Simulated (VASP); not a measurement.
**TiNb2Te4: single point with PBE**

Crystal: TiNb2Te4.

```
CELL_PARAMETERS angstrom
4.34144 2.50653 3.51224
-4.34144 2.50653 3.51224
0.00000 -5.01306 3.51224
ATOMIC_POSITIONS crystal
Ti 0.50000 0.50000 0.50000
Nb 0.74866 0.74866 0.74866
Nb 0.25134 0.25134 0.25134
Te 0.51521 0.48479 0.00000
Te 0.00000 0.51521 0.48479
Te 0.48479 0.00000 0.51521
Te 0.00000 0.00000 0.00000
```

The cell was generated, and may not be a known phase.

```json
{"Program": "VASP 6.6.1", "Task": "single point", "Functional": "PBE", "Potentials or basis": "VASP PAW PBE potentials, release 64 (Ti_sv, Nb_sv, Te)", "Cutoff": "500 eV", "k mesh": "3 × 3 × 3", "Occupations": "gaussian, width 0.2 eV", "Spin": "no spin polarisation", "Dipole correction": "no", "Further INCAR settings": "ALGO = Normal; EDIFF = 1e-06; NBANDS = 40"}
```

```yaml
Pressure: -0.2 GPa
Largest_force: 0.044 eV/Å
Band_gap_on_the_k_mesh: zero (bands 31 and 32 overlap by 0.33 eV)
```

Forces on the atoms (eV/Å):
```
Ti   0.000  0.000  0.000
Nb   0.000  0.000  0.009
Nb   0.000  0.000 -0.009
Te  -0.044  0.000  0.000
Te   0.022 -0.038  0.000
Te   0.022  0.038  0.000
Te   0.000  0.000  0.000
```

Levels at points of the mesh, in eV from the Fermi level:
| k point | band 29 | band 30 | band 31 | band 32 | band 33 | band 34 |
| --- | --- | --- | --- | --- | --- | --- |
| (0.00, 0.00, 0.00) | -1.33 | -1.22 | -1.22 | -0.24 | -0.24 | 0.43 |

It used 78 s of CPU time on 1 thread of Intel Xeon 8481C, with other jobs on the host.

Caveat: spin-orbit coupling is left out, which moves the levels of the heavy elements.
